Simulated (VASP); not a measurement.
# Al3Si in VASP: single point with PBE

Aim: the single point of Al3Si with PBE.

Program: VASP 6.6.1. These are calculated values, not measurements. Logs are shortened: lines on timing, memory, paths and dates and some standing lists are left out, and cuts for length are marked.

### 1 The cell of the first run

The cell holds a slab with vacuum, 4 atoms: a = 2.857 Å, b = 2.857 Å, c = 20.101 Å, α = 90.00°, β = 90.00°, γ = 120.00°.

### 2 Single point, PBE

INCAR reads:

```
SYSTEM = Al3Si
ALGO     = Normal         ! electronic algorithm
DIPOL    = 0.5 0.5 0.370
EDIFF    = 1E-6           ! SCF threshold, eV
ENCUT    = 400            ! plane-wave cutoff, eV
GGA      = PE             ! functional
GGA_COMPAT= .FALSE.      
IDIPOL   = 3            
ISIF     = 2              ! what is computed and relaxed
ISMEAR   = 0              ! smearing method
LASPH    = .TRUE.         ! aspherical terms in the spheres
LCHARG   = .FALSE.        ! write CHGCAR
LDIPOL   = .TRUE.       
LREAL    = .FALSE.        ! projectors in reciprocal space
LWAVE    = .FALSE.        ! write WAVECAR
NBANDS   = 14             ! bands
NELM     = 120            ! most SCF steps
NELMDL   = -8           
PREC     = Accurate       ! precision mode
SIGMA    = 0.1            ! smearing width, eV
```

KPOINTS reads:

```
k-points
0
G
  9 9 1
  0 0 0
```

POSCAR reads:

```
Al3Si
1.0
    2.8567582918      0.0000000000      0.0000000000
   -1.4283791459      2.4740252532      0.0000000000
    0.0000000000      0.0000000000     20.1013782055
Al Si
3 1
Direct
    0.6666666667      0.3333333333      0.1989913308
    0.3333333333      0.6666666667      0.3134471548
    0.0000000000      0.0000000000      0.4278999240
    0.5000000000      0.3333333333      0.5383303521
```

Potentials or basis: VASP PAW PBE potentials, release 64 (Al, Si).

On the command line:

```bash
$ cat potpaw_PBE.64/Al/POTCAR potpaw_PBE.64/Si/POTCAR > POTCAR
$ mpirun -np 1 vasp_std > vasp.out
```

OUTCAR:

```text
SYSTEM = Al3Si
   EDIFF = 1E-6
   ENCUT = 400
   GGA = PE
   ISIF = 2
   ISMEAR = 0
   LASPH = .TRUE.
   LREAL = .FALSE.
   NELM = 120
   NELMDL = -8
   PREC = Accurate

 ion  position               nearest neighbor table
   1  0.667  0.333  0.199-   2 2.83   2 2.83   2 2.83
   2  0.333  0.667  0.313-   3 2.83   3 2.83   3 2.83   1 2.83   1 2.83   1 2.83
   3  0.000  0.000  0.428-   4 2.55   4 2.81   2 2.83   2 2.83   2 2.83   4 3.04
   4  0.500  0.333  0.538-   3 2.55   3 2.81   3 3.04

  LATTYP: Found a hexagonal cell.
 ALAT       =     2.8567582918
 C/A-ratio  =     7.0364294603

  Lattice vectors:

 A1 = (   2.8567582918,   0.0000000000,   0.0000000000)
 A2 = (  -1.4283791459,   2.4740252532,   0.0000000000)
 A3 = (   0.0000000000,   0.0000000000,  20.1013782055)

Analysis of symmetry for initial positions (statically):
=====================================================================
 Subroutine PRICEL returns:
 Original cell was already a primitive cell.

 Routine SETGRP: Setting up the symmetry group for a
 hexagonal supercell.

 Subroutine GETGRP returns: Found  1 space group operations
 (whereof  1 operations were pure point group operations)
 out of a pool of 24 trial point group operations.

The static configuration has the point symmetry C_1 .

Analysis of symmetry for dynamics (positions and initial velocities):
=====================================================================
 Subroutine PRICEL returns:
 Original cell was already a primitive cell.

 Routine SETGRP: Setting up the symmetry group for a
 hexagonal supercell.

 Subroutine GETGRP returns: Found  1 space group operations
 (whereof  1 operations were pure point group operations)
 out of a pool of 24 trial point group operations.

The dynamic configuration has the point symmetry C_1 .

 Subroutine INISYM returns: Found  1 space group operations
 (whereof  1 operations are pure point group operations),
 and found     1 'primitive' translations

----------------------------------------------------------------------------------------

                                     Primitive cell

  volume of cell :     142.0704

  direct lattice vectors                    reciprocal lattice vectors
     2.856758292  0.000000000  0.000000000     0.350047116  0.202099796  0.000000000
    -1.428379146  2.474025253  0.000000000     0.000000000  0.404199593  0.000000000
     0.000000000  0.000000000 20.101378206     0.000000000  0.000000000  0.049747833

  length of vectors
     2.856758292  2.856758292 20.101378206     0.404199593  0.404199593  0.049747833

  position of ions in fractional coordinates (direct lattice)
     0.666666667  0.333333333  0.198991331
     0.333333333  0.666666667  0.313447155
     0.000000000  0.000000000  0.427899924
     0.500000000  0.333333333  0.538330352

  ion indices of the primitive-cell ions
   primitive index   ion index
                 1           1
                 2           2
                 3           3
                 4           4

----------------------------------------------------------------------------------------

 KPOINTS: k-points

Automatic generation of k-mesh.
 Grid dimensions read from file:
 generate k-points for:    9    9    1

 Generating k-lattice:

  Cartesian coordinates                     Fractional coordinates (reciprocal lattice)
     0.038894124  0.022455533  0.000000000     0.111111111  0.000000000  0.000000000
     0.000000000  0.044911066  0.000000000     0.000000000  0.111111111  0.000000000
     0.000000000  0.000000000  0.049747833     0.000000000  0.000000000  1.000000000

  Length of vectors
     0.044911066  0.044911066  0.049747833

  Shift w.r.t. Gamma in fractional coordinates (k-lattice)
     0.000000000  0.000000000  0.000000000

 Subroutine IBZKPT returns following result:
 ===========================================

 Found     41 irreducible k-points:

 Following reciprocal coordinates:
            Coordinates               Weight
  0.000000  0.000000  0.000000      1.000000
  0.111111  0.000000  0.000000      2.000000
  0.000000  0.111111  0.000000      2.000000
 -0.111111  0.111111  0.000000      2.000000
  0.222222  0.000000  0.000000      2.000000
  0.000000  0.222222  0.000000      2.000000
[... 16 lines left out ...]
  0.333333  0.111111  0.000000      2.000000
 -0.111111  0.444444  0.000000      2.000000
 [... further k-points ...]
   k-points           NKPTS =     41   k-points in BZ     NKDIM =     41   number of bands    NBANDS=     14
   number of dos      NEDOS =    301   number of ions     NIONS =      4
   total plane-waves  NPLWV =  56000
   dimension x,y,z NGX =    20 NGY =   20 NGZ =  140
   dimension x,y,z NGXF=    40 NGYF=   40 NGZF=  280
   ions per type =               3   1
   NGX,Y,Z   is equivalent  to a cutoff of  11.64, 11.64, 11.58 a.u.
   NGXF,Y,Z  is equivalent  to a cutoff of  23.28, 23.28, 23.16 a.u.
 SYSTEM =  Al3Si
   PREC   = accura    normal or accurate (medium, high low for compatibility)
   ISTART =      0    job   : 0-new  1-cont  2-samecut
   ICHARG =      2    charge: 1-file 2-atom 10-const
   ISPIN  =      1    spin polarized calculation?
   LNONCOLLINEAR =      F non collinear calculations
   LSORBIT =      F    spin-orbit coupling
   LASPH  =      T    aspherical Exc in radial PAW
   ENCUT  =  400.0 eV  29.40 Ry    5.42 a.u.   4.66  4.66 32.78*2*pi/ulx,y,z
   NELM   =    120;   NELMIN=  2; NELMDL= -8     # of ELM steps
   EDIFF  = 0.1E-05   stopping-criterion for ELM
   LREAL  =      F    real-space projection
   EDIFFG = 0.1E-04   stopping-criterion for IOM
   NSW    =      0    number of steps for IOM
   IBRION =     -1    ionic relax: 0-MD 1-quasi-New 2-CG
   NFREE  =      0    steps in history (QN), initial steepest desc. (CG)
   ISIF   =      2    stress and relaxation
   ISYM   =      2    0-nonsym 1-usesym 2-fastsym
   POTIM  = 0.5000    time-step for ionic-motion
   TEBEG  =    0.0;   TEEND  =   0.0 temperature during run
   PSTRESS=    0.0 pullay stress
   NELECT =      13.0000    total number of electrons
   NUPDOWN=      -1.0000    fix difference up-down
   EMIN   =  10.00;   EMAX   =-10.00  energy-range for DOS
   EFERMI =   0.00;   METHOD = LEGACY
   ISMEAR =     0;   SIGMA  =   0.10  broadening in eV -4-tet -1-fermi 0-gaus
   EFERMI_NEDOS =   21; number of points for ismear=-14 and -15
   IALGO  =     38    algorithm
   IMIX   =      4    mixing-type and parameters
     AMIX     =   0.40;   BMIX     =  1.00
     AMIX_MAG =   1.60;   BMIX_MAG =  1.00
  volume/ion in A,a.u.               =      35.52       239.68
  Fermi-wavevector in a.u.,A,eV,Ry     =   0.737714  1.394078  7.404593  0.544222
  Thomas-Fermi vector in A             =   1.831462
   LORBIT       =      0    0 simple, 1 ext, 2 COOP (PROOUT), +10 PAW based schemes
   GGA     = PE    functional components
   LHFCALC =     F    Hartree Fock is set to
   AEXX    =    0.0000 exact exchange contribution
   IVDW    =     0    specifies the selected vdW correction
   LEPSILON=     F    determine dielectric tensor
   LRPA    =     F    only Hartree local field effects (RPA)
 non-spin polarized calculation
 Gauss-broadening in eV      SIGMA  =   0.10
  energy-cutoff  :      400.00
  volume of cell :      142.07
 maximum number of plane-waves:      2603
   NGX =  9   NGY =  9   NGZ = 65

 dipolmoment           0.000000      0.000000     -0.008106 electrons x Angstroem

 number of electron      13.0000000 magnetization

 dipolmoment           0.000000      0.000000      0.017790 electrons x Angstroem

 Free energy of the ion-electron system (eV)
  ---------------------------------------------------
  ext. energy  EPLUGINS =         0.00000000
  ---------------------------------------------------
  free energy    TOTEN  =       -15.38385264 eV

  energy without entropy =      -15.37743362  energy(sigma->0) =      -15.38064313

 E-fermi :   1.4608     XC(G=0):  -5.6021

 val. band max:        1.4220043789   @ k =   0.2222   0.2222   0.0000
 cond. band min:       1.5675258557   @ k =  -0.3333  -0.4444   0.0000
 fundamental gap:      0.1455214768
 Fermi energy:         1.4608319664

 k-point     1 :       0.0000    0.0000    0.0000
  band No.  band energies     occupation
      1     -10.2425      2.00000
      2      -8.9863      2.00000
      3      -7.1449      2.00000
      4      -4.7049      2.00000
      5      -2.1982      2.00000
      6       0.8601      2.00000
      7       3.7498      0.00000
      8       5.3987      0.00000
      9       5.7874      0.00000
     10       7.7777      0.00000
     11       7.9330      0.00000
     12       9.7678      0.00000
     13      10.0972      0.00000
     14      11.0803      0.00000

 k-point     2 :       0.1111    0.0000    0.0000
  band No.  band energies     occupation
      1      -9.9497      2.00000
      2      -8.6908      2.00000
      3      -6.8520      2.00000
      4      -4.4145      2.00000
      5      -1.9218      2.00000
      6       1.1343      2.00000
      7       4.0199      0.00000
      8       5.6818      0.00000
      9       6.0753      0.00000
     10       7.2974      0.00000
     11       8.0466      0.00000
     12       8.1959      0.00000
     13       8.9100      0.00000
     14       9.0634      0.00000

 k-point     3 :       0.0000    0.1111    0.0000
  band No.  band energies     occupation
      1      -9.9500      2.00000
      2      -8.6908      2.00000
      3      -6.8520      2.00000
      4      -4.4144      2.00000
      5      -1.9224      2.00000
      6       1.1331      2.00000
      7       4.0203      0.00000
      8       5.6744      0.00000
      9       6.0751      0.00000
     10       7.3005      0.00000
     11       8.0479      0.00000
     12       8.2276      0.00000
     13       8.9259      0.00000
     14       9.1026      0.00000
[... 324 lines left out ...]
 k-point    23 :       0.3333    0.1111    0.0000
  band No.  band energies     occupation
      1      -6.4898      2.00000
      2      -5.1931      2.00000
      3      -3.3952      2.00000
      4      -1.4229      2.00000
      5      -1.0162      2.00000
      6      -0.0371      2.00000
      7       1.3646      1.82654
      8       1.8044      0.00000
      9       3.5648      0.00000
     10       3.9771      0.00000
     11       4.4491      0.00000
     12       5.2916      0.00000
     13       6.3038      0.00000
     14       6.8372      0.00000

 k-point    24 :      -0.1111    0.4444    0.0000
  band No.  band energies     occupation
      1      -6.5033      2.00000
      2      -5.1965      2.00000
      3      -3.3977      2.00000
      4      -1.3704      2.00000
      5      -1.0461      2.00000
      6      -0.0269      2.00000
      7       1.3066      1.97083
      8       1.8569      0.00000
      9       3.4684      0.00000
     10       3.9798      0.00000
     11       4.5951      0.00000
     12       5.1978      0.00000
     13       6.3502      0.00000
     14       6.8538      0.00000

 [... further k-points ...]

------------------------ aborting loop because EDIFF is reached ----------------------------------------

 vacuum level on the upper side and lower side of the slab       (xc-potential included)         0.164        -0.251

  FORCE on cell =-STRESS in cart. coord.  units (eV):
  Direction    XX          YY          ZZ          XY          YZ          ZX
  --------------------------------------------------------------------------------------
  -------------------------------------------------------------------------------------
  Total       -1.4692584     -1.3665679      0.5772911      0.0214090      0.1890762      0.5122902
  in kB      -16.5693432    -15.4112664      6.5103152      0.2414365      2.1322787      5.7772764
  external PRESSURE =      -8.4900982 kB  Pullay stress =       0.0000000 kB

 VOLUME and BASIS-vectors are now :
 -----------------------------------------------------------------------------
  energy-cutoff  :      400.00
  volume of cell :      142.07
      direct lattice vectors                 reciprocal lattice vectors
     2.856758292  0.000000000  0.000000000     0.350047116  0.202099796  0.000000000
    -1.428379146  2.474025253  0.000000000     0.000000000  0.404199593  0.000000000
     0.000000000  0.000000000 20.101378206     0.000000000  0.000000000  0.049747833

 POSITION                                       TOTAL-FORCE (eV/Angst)
 -----------------------------------------------------------------------------------
      1.42838      0.82468      4.00000         0.030685      0.000493     -0.220790
     -0.00000      1.64935      6.30072        -0.065499      0.023261      0.185243
      0.00000      0.00000      8.60138        -0.191687     -0.134202      0.036502
      0.95225      0.82468     10.82118         0.226501      0.110448     -0.000954
 -----------------------------------------------------------------------------------
    total drift:                               -0.000023     -0.000004      0.000084

  FREE ENERGIE OF THE ION-ELECTRON SYSTEM (eV)
  ---------------------------------------------------
  free  energy   TOTEN  =       -15.3838526372 eV

  energy  without entropy=      -15.3774336235  energy(sigma->0) =      -15.38064313

 vacuum level on the upper side and lower side of the slab         6.015         5.527
```

Run time: 86 s. Hardware: 1 thread of Intel Xeon 8481C, shared host; peak memory 0.23 GiB.

Results:

```yaml
Free_energy: -15.3839 eV
Largest_force: 0.252 eV/Å
Band_gap_on_the_k_mesh: zero (an odd number of electrons rules out a gap without spin polarisation)
```

Forces in eV/Å, atoms in the order of the input:
```
Al   0.031  0.000 -0.221
Al  -0.065  0.023  0.185
Al  -0.192 -0.134  0.037
Si   0.227  0.110 -0.001
```

Levels at points of the mesh, in eV from the Fermi level:
```tsv
k point	band 3	band 4	band 5	band 6	band 7	band 8	band 9	band 10	band 11	band 12
(0.00, 0.00, 0.00)	-8.61	-6.17	-3.66	-0.60	2.29	3.94	4.33	6.32	6.47	8.31
```

The gap in the log of VASP goes by the Fermi energy; the results here count the filled bands.